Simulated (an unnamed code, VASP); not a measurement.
Two plane-wave programs on SrAgI3

```
Sr Ag I
1.0
     6.95367    0.00000    0.00000
    -3.47684    6.02206    0.00000
     0.00000    0.00000    6.44711
Sr Ag I
1 1 3
Direct
  0.00000 0.00000 0.50000
  0.00000 0.00000 0.00000
  0.50000 0.00000 0.50000
  0.00000 0.50000 0.50000
  0.50000 0.50000 0.50000
```

Alike in both runs: task relaxation of cell and atoms; functional PBE; k mesh 6 × 6 × 6; occupations gaussian, width 0.1 eV; no spin polarisation.

```csv
,VASP,unnamed code
version,VASP 6.6.1,unnamed code
potentials or method,"VASP PAW PBE potentials, release 64 (Sr_sv, Ag, I)","scalar-relativistic, plane waves, PAW"
plane-wave cutoff (eV),600,420
valence electrons in the cell,42,80
```

The unnamed code gave:

* gap on the k mesh at the Fermi level, each at its own relaxed structure (eV): none
* relaxed volume (Å³/atom): 53.91
* relaxed length of the cell vector where the two differ most in proportion (Å): 6.379

Question: Which values does VASP return?

Answer: gap on the k mesh at the Fermi level, each at its own relaxed structure (eV): none; relaxed volume (Å³/atom): 53.91; relaxed length of the cell vector where the two differ most in proportion (Å): 6.380.

A gap of «none» marks a metal or a gap that the smearing closes. VASP's potentials hold 42 valence electrons a cell and the unnamed code's 80, so a difference there can come from the potentials and not from the codes. The unnamed code's warnings: xc potential rough in thin density.

Neither program's run includes spin-orbit coupling.

Cost of the runs:

- unnamed code: 123 s of wall time on 1 thread of an Intel Xeon Platinum 8259CL (Skylake/Cascade Lake), started by `dft run input.yaml --threads 1 --pin off --max-ram 2560MiB --backend cpu --events-out ev --progress --plain --runs-dir out`.

Each time is that of a single run on a shared host, so it is rough. The unnamed code's time covers its whole relaxation, of 5 steps. The unnamed code was a development build.
